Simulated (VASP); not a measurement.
# H16SO10 in VASP: further runs

H16SO10 is run at these levels: r2SCAN+D3(BJ); tasks: single point.

All numbers are computed with VASP 6.6.1; they aren't measurements. Logs are shortened: lines on timing, memory, paths and dates and some standing lists are left out, and cuts for length are marked.

## (1) The cell of the first run

The cell holds a disordered packing, 27 atoms: a = 7.418 Å, b = 7.418 Å, c = 7.418 Å, α = 90.00°, β = 90.00°, γ = 90.00°.

## (2) Single point, r2SCAN+D3(BJ)

The input, POSCAR:

```
H16SO10
1.0
    7.4180710000      0.0000000000      0.0000000000
    0.0000000000      7.4180710000      0.0000000000
    0.0000000000      0.0000000000      7.4180710000
O H S
10 16 1
Direct
    0.8519600311      0.5619250611      0.0684948958
    0.5626125714      0.5463684562      0.6444262936
    0.4332797570      0.8950979304      0.3934446031
    0.5316476480      0.0096386244      0.8340038805
    0.2599328046      0.1354664845      0.0572116390
    0.7990487015      0.2974088547      0.7443174917
    0.7577711241      0.7426324175      0.3987289957
    0.0982061239      0.8955023483      0.5960848851
    0.2186282660      0.4922438731      0.1799254820
    0.4478927204      0.2924479963      0.3421913864
    0.8272770643      0.4937671802     -0.0386623423
    0.9727461492      0.5409222964      0.0881496012
    0.6105900038      0.5952221272      0.5374308226
    0.4599848128      0.4649321906      0.6208217743
    0.3435259652      0.8534159352      0.4663880947
    0.4265124990      1.0272077471      0.4106323598
    0.5243276857     -0.1191684469      0.8230711192
    0.6551433654      0.0427065203      0.8164925895
    0.1699228816      0.1803433804     -0.0272442795
    0.3701231762      0.1110935714     -0.0155566049
    0.7041453230      0.3799640095      0.7097936916
    0.8926175012      0.3174005749      0.6588235675
    0.6437792251      0.7908390200      0.3535016044
    0.7965547917      0.6514496828      0.3111455795
   -0.0148151723      0.8506119718      0.5230335487
    0.1029512929      1.0277200097      0.5982013383
    0.3838733816      0.3927705734      0.1887957125
```

The input, INCAR.step1:

```
  PREC = Accurate
  ENCUT = 580
  ISMEAR = -1
  SIGMA = 0.05
  LREAL = F
  LASPH = T
  NELM = 120
  NBANDS = 60
  GGA = PE
  ALGO = Normal
  EDIFF = 1E-5
  LWAVE = T
  LCHARG = F
  GGA_COMPAT = F
```

The input, INCAR.step2:

```
  PREC = Accurate
  ENCUT = 580
  EDIFF = 1E-6
  ISMEAR = -1
  SIGMA = 0.05
  LREAL = F
  LASPH = T
  NELM = 120
  ALGO = Normal
  ISIF = 2
  LWAVE = F
  LCHARG = F
  METAGGA = R2SCAN
  LMIXTAU = T
  IVDW = 12
  VDW_S6 = 1.0
  VDW_S8 = 0.78981345
  VDW_A1 = 0.49484001
  VDW_A2 = 5.73083694
  NBANDS = 60
  ISTART = 1
  GGA_COMPAT = F
```

The input, KPOINTS:

```
Automatic mesh
0
Gamma
  1 1 1
```

Potentials or basis: VASP PAW PBE potentials, release 64 (O, H, S).

Command:

```
> cat potpaw_PBE.64/O/POTCAR potpaw_PBE.64/H/POTCAR potpaw_PBE.64/S/POTCAR > POTCAR
> cp INCAR.step1 INCAR
> mpirun -np 1 vasp_gam > vasp.out
> cp INCAR.step2 INCAR
> mpirun -np 1 vasp_gam > vasp.out
```

OUTCAR:

```text
PREC = Accurate
   ENCUT = 580
   EDIFF = 1E-6
   ISMEAR = -1
   LREAL = F
   LASPH = T
   NELM = 120
   ISIF = 2
   METAGGA = R2SCAN
   IVDW = 12
   ISTART = 1
 IVDW          = 12

 ion  position               nearest neighbor table
   1  0.852  0.562  0.068-  12 0.92  11 0.96
   2  0.563  0.546  0.644-  13 0.94  14 0.99
   3  0.433  0.895  0.393-  15 0.91  16 0.99
   4  0.532  0.010  0.834-  18 0.96  17 0.96
   5  0.260  0.135  0.057-  19 0.97  20 1.00  27 2.33
   6  0.799  0.297  0.744-  22 0.95  21 0.97
   7  0.758  0.743  0.399-  23 0.98  24 0.98
   8  0.098  0.896  0.596-  26 0.98  25 1.05
   9  0.219  0.492  0.180-  27 1.43
  10  0.448  0.292  0.342-  27 1.44
  11  0.827  0.494  0.961-   1 0.96
  12  0.973  0.541  0.088-   1 0.92
  13  0.611  0.595  0.537-   2 0.94
  14  0.460  0.465  0.621-   2 0.99
[... 10 lines left out ...]
  25  0.985  0.851  0.523-   8 1.05
  26  0.103  0.028  0.598-   8 0.98
  27  0.384  0.393  0.189-   9 1.43  10 1.44   5 2.33

  LATTYP: Found a simple cubic cell.
 ALAT       =     7.4180710000

  Lattice vectors:

 A1 = (   7.4180710000,   0.0000000000,   0.0000000000)
 A2 = (   0.0000000000,   7.4180710000,   0.0000000000)
 A3 = (   0.0000000000,   0.0000000000,   7.4180710000)

Analysis of symmetry for initial positions (statically):
=====================================================================
 Subroutine PRICEL returns:
 Original cell was already a primitive cell.

 Routine SETGRP: Setting up the symmetry group for a
 simple cubic supercell.

 Subroutine GETGRP returns: Found  1 space group operations
 (whereof  1 operations were pure point group operations)
 out of a pool of 48 trial point group operations.

The static configuration has the point symmetry C_1 .

Analysis of symmetry for dynamics (positions and initial velocities):
=====================================================================
 Subroutine PRICEL returns:
 Original cell was already a primitive cell.

 Routine SETGRP: Setting up the symmetry group for a
 simple cubic supercell.

 Subroutine GETGRP returns: Found  1 space group operations
 (whereof  1 operations were pure point group operations)
 out of a pool of 48 trial point group operations.

The dynamic configuration has the point symmetry C_1 .

 Subroutine INISYM returns: Found  1 space group operations
 (whereof  1 operations are pure point group operations),
 and found     1 'primitive' translations

----------------------------------------------------------------------------------------

                                     Primitive cell

  volume of cell :     408.2000

  direct lattice vectors                    reciprocal lattice vectors
     7.418071000  0.000000000  0.000000000     0.134805935  0.000000000  0.000000000
     0.000000000  7.418071000  0.000000000     0.000000000  0.134805935  0.000000000
     0.000000000  0.000000000  7.418071000     0.000000000  0.000000000  0.134805935

  length of vectors
     7.418071000  7.418071000  7.418071000     0.134805935  0.134805935  0.134805935

  position of ions in fractional coordinates (direct lattice)
     0.851960031  0.561925061  0.068494896
     0.562612571  0.546368456  0.644426294
     0.433279757  0.895097930  0.393444603
     0.531647648  0.009638624  0.834003880
     0.259932805  0.135466485  0.057211639
     0.799048701  0.297408855  0.744317492
[... 19 lines left out ...]
     0.102951293  0.027720010  0.598201338
     0.383873382  0.392770573  0.188795713

  ion indices of the primitive-cell ions
   primitive index   ion index
                 1           1
                 2           2
                 3           3
                 4           4
                 5           5
                 6           6
[... 19 lines left out ...]
                26          26
                27          27

----------------------------------------------------------------------------------------

 KPOINTS: Automatic mesh

Automatic generation of k-mesh.
 Grid dimensions read from file:
 generate k-points for:    1    1    1

 Generating k-lattice:

  Cartesian coordinates                     Fractional coordinates (reciprocal lattice)
     0.134805935  0.000000000  0.000000000     1.000000000  0.000000000  0.000000000
     0.000000000  0.134805935  0.000000000     0.000000000  1.000000000  0.000000000
     0.000000000  0.000000000  0.134805935     0.000000000  0.000000000  1.000000000

  Length of vectors
     0.134805935  0.134805935  0.134805935

  Shift w.r.t. Gamma in fractional coordinates (k-lattice)
     0.000000000  0.000000000  0.000000000

 Subroutine IBZKPT returns following result:
 ===========================================

 Found      1 irreducible k-points:

 Following reciprocal coordinates:
            Coordinates               Weight
  0.000000  0.000000  0.000000      1.000000
   k-points           NKPTS =      1   k-points in BZ     NKDIM =      1   number of bands    NBANDS=     60
   number of dos      NEDOS =    301   number of ions     NIONS =     27
   total plane-waves  NPLWV = 216000
   dimension x,y,z NGX =    60 NGY =   60 NGZ =   60
   dimension x,y,z NGXF=   120 NGYF=  120 NGZF=  120
   ions per type =              10  16   1
   NGX,Y,Z   is equivalent  to a cutoff of  13.45, 13.45, 13.45 a.u.
   NGXF,Y,Z  is equivalent  to a cutoff of  26.89, 26.89, 26.89 a.u.
 SYSTEM =  unknown system
   PREC   = accura    normal or accurate (medium, high low for compatibility)
   ISTART =      1    job   : 0-new  1-cont  2-samecut
   ICHARG =      0    charge: 1-file 2-atom 10-const
   ISPIN  =      1    spin polarized calculation?
   LNONCOLLINEAR =      F non collinear calculations
   LSORBIT =      F    spin-orbit coupling
   LASPH  =      T    aspherical Exc in radial PAW
   ENCUT  =  580.0 eV  42.63 Ry    6.53 a.u.  14.57 14.57 14.57*2*pi/ulx,y,z
   NELM   =    120;   NELMIN=  2; NELMDL=  0     # of ELM steps
   EDIFF  = 0.1E-05   stopping-criterion for ELM
   LREAL  =      F    real-space projection
   EDIFFG = 0.1E-04   stopping-criterion for IOM
   NSW    =      0    number of steps for IOM
   IBRION =     -1    ionic relax: 0-MD 1-quasi-New 2-CG
   NFREE  =      0    steps in history (QN), initial steepest desc. (CG)
   ISIF   =      2    stress and relaxation
   ISYM   =      2    0-nonsym 1-usesym 2-fastsym
   POTIM  = 0.5000    time-step for ionic-motion
   TEBEG  =    0.0;   TEEND  =   0.0 temperature during run
   PSTRESS=    0.0 pullay stress
   NELECT =      82.0000    total number of electrons
   NUPDOWN=      -1.0000    fix difference up-down
   EMIN   =  10.00;   EMAX   =-10.00  energy-range for DOS
   EFERMI =   0.00;   METHOD = LEGACY
   ISMEAR =    -1;   SIGMA  =   0.05  broadening in eV -4-tet -1-fermi 0-gaus
   EFERMI_NEDOS =   21; number of points for ismear=-14 and -15
   IALGO  =     38    algorithm
   IMIX   =      4    mixing-type and parameters
     AMIX     =   0.40;   BMIX     =  1.00
     AMIX_MAG =   1.60;   BMIX_MAG =  1.00
  volume/ion in A,a.u.               =      15.12       102.02
  Fermi-wavevector in a.u.,A,eV,Ry     =   0.958786  1.811843 12.507442  0.919271
  Thomas-Fermi vector in A             =   2.087925
   LORBIT       =      0    0 simple, 1 ext, 2 COOP (PROOUT), +10 PAW based schemes
   METAGGA = R2SCAN    functional components
   LHFCALC =     F    Hartree Fock is set to
   AEXX    =    0.0000 exact exchange contribution
   IVDW    =    12    specifies the selected vdW correction
   LEPSILON=     F    determine dielectric tensor
   LRPA    =     F    only Hartree local field effects (RPA)
 non-spin polarized calculation
  energy-cutoff  :      580.00
  volume of cell :      408.20
 maximum number of plane-waves:      6519
 NGX is ok and might be reduce to    60

 number of electron      81.9999996 magnetization

 Free energy of the ion-electron system (eV)
  ---------------------------------------------------
  ext. energy  EPLUGINS =         0.00000000
  ---------------------------------------------------
  free energy    TOTEN  =      -148.02929593 eV

  energy without entropy =     -148.02929593  energy(sigma->0) =     -148.02929593

 E-fermi :  -3.4483     XC(G=0):  -5.7984

 val. band max:       -4.6497979486   @ k =   0.0000   0.0000   0.0000
 cond. band min:      -0.9023559561   @ k =   0.0000   0.0000   0.0000
 fundamental gap:      3.7474419925
 Fermi energy:        -3.4482785375

 k-point     1 :       0.0000    0.0000    0.0000
  band No.  band energies     occupation
      1     -27.5247      2.00000
      2     -25.2494      2.00000
      3     -24.8399      2.00000
      4     -24.6599      2.00000
      5     -24.2924      2.00000
      6     -24.1985      2.00000
[... 45 lines left out ...]
     52       5.4803      0.00000
     53       5.5093      0.00000
 [bands above 53 left out]

------------------------ aborting loop because EDIFF is reached ----------------------------------------

 Edisp (eV)   -0.38415

 E8    (eV) :    -0.0611

  FORCE on cell =-STRESS in cart. coord.  units (eV):
  Direction    XX          YY          ZZ          XY          YZ          ZX
  --------------------------------------------------------------------------------------
  -------------------------------------------------------------------------------------
  Total       1.12012    -3.65881     1.60812    -1.49252    -2.61678    -3.32624
  in kB       4.39643   -14.36076     6.31183    -5.85810   -10.27080   -13.05543
  external pressure =       -1.22 kB  Pullay stress =        0.00 kB

 VOLUME and BASIS-vectors are now :
 -----------------------------------------------------------------------------
  energy-cutoff  :      580.00
  volume of cell :      408.20
      direct lattice vectors                 reciprocal lattice vectors
     7.418071000  0.000000000  0.000000000     0.134805935  0.000000000  0.000000000
     0.000000000  7.418071000  0.000000000     0.000000000  0.134805935  0.000000000
     0.000000000  0.000000000  7.418071000     0.000000000  0.000000000  0.134805935

 POSITION                                       TOTAL-FORCE (eV/Angst)
 -----------------------------------------------------------------------------------
      6.31990      4.16840      0.50810        -2.397828      0.481934     -0.134682
      4.17350      4.05300      4.78040        -1.737556     -1.535146      2.101504
      3.21410      6.63990      2.91860         2.350459      2.322274     -1.857059
      3.94380      0.07150      6.18670        -0.660595      0.245167      0.255814
      1.92820      1.00490      0.42440         0.344536      0.396769     -0.479162
      5.92740      2.20620      5.52140         0.407824     -0.810087      0.965527
[... 19 lines left out ...]
      0.76370      0.20563      4.43750        -0.501614     -1.027228     -0.332035
      2.84760      2.91360      1.40050         1.305401     -0.173146     -1.680352
 -----------------------------------------------------------------------------------
    total drift:                               -0.000375      0.001040      0.000256

  FREE ENERGIE OF THE ION-ELECTRON SYSTEM (eV)
  ---------------------------------------------------
  free  energy   TOTEN  =      -148.4134457366 eV

  energy  without entropy=     -148.4134457365  energy(sigma->0) =     -148.41344574
```

Wall time 3.2 min (1 thread of Intel Xeon 8481C, shared host); peak memory 0.53 GiB.

Results:

* Free energy: -148.4134 eV
* Pressure: -0.1 GPa
* Largest force: 3.790 eV/Å
* Dispersion energy per atom: -0.014 eV

Forces on the atoms (eV/Å):
```
O   -2.398  0.482 -0.135
O   -1.738 -1.535  2.102
O    2.350  2.322 -1.857
O   -0.661  0.245  0.256
O    0.345  0.397 -0.479
O    0.408 -0.810  0.966
O    0.421 -0.969 -0.126
O   -1.772 -0.515 -1.185
O   -0.506 -0.007  1.088
O   -0.854  0.330  0.780
H   -0.385 -0.325 -0.397
H    2.775 -0.270  0.627
H    0.684  0.807 -1.612
H    0.913  0.907 -0.295
H   -2.741 -1.328  2.039
H    0.289 -1.009 -0.383
H    0.025 -0.271 -0.068
H    0.506  0.301 -0.162
H    0.195 -0.214  0.205
H   -0.378 -0.534 -0.042
H   -0.515  0.692 -0.332
H    0.372  0.104 -0.474
H   -0.061  0.431  0.201
H   -0.139  0.559 -0.095
H    2.061  1.411  1.392
H   -0.502 -1.027 -0.332
S    1.305 -0.173 -1.680
```

Caveat: the k points lie up to 0.85 Å⁻¹ apart, too coarse for converged energies, forces and pressures; the PAW data sets were made with another functional, which shifts forces and pressure a little.

## (3) Single point, r2SCAN+D3(BJ)

The input, POSCAR:

```
H16SO10
1.0
    7.4180710000      0.0000000000      0.0000000000
    0.0000000000      7.4180710000      0.0000000000
    0.0000000000      0.0000000000      7.4180710000
O H S
10 16 1
Direct
    0.8505176076      0.5594041901      0.0721346560
    0.5657535497      0.5488623660      0.6428221029
    0.4329427421      0.8926040206      0.3979875631
    0.5282235773      0.0070638310      0.8317795826
    0.2582612110      0.1394028178      0.0549873410
    0.7981320211      0.2989052006      0.7427267817
    0.7606155293      0.7492244278      0.3964238142
    0.0965480109      0.9010293916      0.5930517516
    0.2163365651      0.4970834062      0.1753151190
    0.4502653048      0.2896305522      0.3438629800
    0.8440199615      0.5041876790     -0.0493928947
    0.9841776926      0.5368915989      0.1020480931
    0.6088644878      0.6063031750      0.5261880076
    0.4661454440      0.4755683789      0.6190018942
    0.3299510075      0.8353519399      0.4700817773
    0.4433362797      1.0172051467      0.4171839283
    0.5133679632     -0.1211635747      0.8173418669
    0.6552512102      0.0264893663      0.8219791911
    0.1857895402      0.2036917684     -0.0272712407
    0.3706624000      0.1199368407     -0.0103800570
    0.7087826471      0.3954127697      0.7066661939
    0.8986568071      0.3215525977      0.6689340126
    0.6447093860      0.7864308659      0.3469230747
    0.8086603647      0.6605490834      0.3138956206
   -0.0082096815      0.8811589967      0.5280618101
    0.1073324858      1.0279222186      0.6038631876
    0.3892925802      0.3949005072      0.1931229831
```

The input, INCAR.step1:

```
ALGO     = Normal         # electronic algorithm
EDIFF    = 1E-5           # SCF threshold, eV
ENCUT    = 580            # plane-wave cutoff, eV
GGA      = PE             # functional
GGA_COMPAT= False        
ISMEAR   = -1             # smearing method
LASPH    = True           # aspherical terms in the spheres
LCHARG   = False          # write CHGCAR
LREAL    = False          # projectors in reciprocal space
LWAVE    = True           # write WAVECAR
NBANDS   = 60             # bands
NELM     = 120            # most SCF steps
PREC     = Accurate       # precision mode
SIGMA    = 0.05           # smearing width, eV
```

The input, INCAR.step2:

```
ALGO     = Normal         # electronic algorithm
EDIFF    = 1E-6           # SCF threshold, eV
ENCUT    = 580            # plane-wave cutoff, eV
GGA_COMPAT= False        
ISIF     = 2              # what is computed and relaxed
ISMEAR   = -1             # smearing method
ISTART   = 1            
IVDW     = 12             # dispersion correction
LASPH    = True           # aspherical terms in the spheres
LCHARG   = False          # write CHGCAR
LMIXTAU  = True         
LREAL    = False          # projectors in reciprocal space
LWAVE    = False          # write WAVECAR
METAGGA  = R2SCAN         # meta-GGA
NBANDS   = 60             # bands
NELM     = 120            # most SCF steps
PREC     = Accurate       # precision mode
SIGMA    = 0.05           # smearing width, eV
VDW_A1   = 0.49484001   
VDW_A2   = 5.73083694   
VDW_S6   = 1.0          
VDW_S8   = 0.78981345
```

The input, KPOINTS:

```
k-points
0
Gamma
  1 1 1
```

Potentials or basis: VASP PAW PBE potentials, release 64 (O, H, S).

Command:

```
> cat potpaw_PBE.64/O/POTCAR potpaw_PBE.64/H/POTCAR potpaw_PBE.64/S/POTCAR > POTCAR
> cp INCAR.step1 INCAR
> mpirun -np 1 vasp_gam > vasp.out
> cp INCAR.step2 INCAR
> mpirun -np 1 vasp_gam > vasp.out
```

Run time: 3.8 min. Hardware: 1 thread of Intel Xeon (Emerald Rapids), shared host; peak memory 0.53 GiB.

The run converged. Its results:

```yaml
Free_energy: -148.0912 eV
Pressure: -0.7 GPa
Largest_force: 3.324 eV/Å
Dispersion_energy_per_atom: -0.014 eV
```

Forces in eV/Å, atoms in the order of the input:
```
O    2.413 -0.891 -0.446
O    1.505  1.510 -0.444
O   -1.267 -3.055  0.340
O   -0.521  0.003  0.181
O    0.857 -0.039  0.834
O   -1.186  0.325  0.852
O    0.120 -0.602  0.334
O    2.005 -0.427  1.220
O    1.949 -1.429  1.405
O   -0.955  0.424  0.827
H   -0.341  0.228  0.876
H   -2.155  0.492 -0.307
H   -0.098 -0.358  1.307
H   -1.364 -0.924 -0.592
H    1.454  1.798 -1.069
H   -0.329  1.324  0.535
H   -0.134 -0.160 -0.029
H    0.555  0.436 -0.128
H   -1.031  0.548 -0.822
H    0.317 -0.865 -0.400
H    0.451 -0.529  0.075
H    1.010  0.199 -0.870
H   -0.137  0.538  0.083
H    0.005  0.109 -0.475
H   -2.251 -0.554 -1.356
H    0.121  0.725  0.057
S   -0.996  1.175 -1.989
```

Stress tensor (GPa, compression positive):
```
-1.26  0.72  0.28
 0.72 -0.59  0.72
 0.28  0.72 -0.20
```

Levels at points of the mesh, in eV from the Fermi level:
| k point | band 39 | band 40 | band 41 | band 42 | band 43 | band 44 |
| --- | --- | --- | --- | --- | --- | --- |
| (0.00, 0.00, 0.00) | -1.71 | -1.32 | -1.29 | 1.94 | 3.99 | 5.58 |

Caveat: the k points lie up to 0.85 Å⁻¹ apart, too coarse for converged energies, forces and pressures; the PAW data sets were made with another functional, which shifts forces and pressure a little.

[end of part 1 of 2]
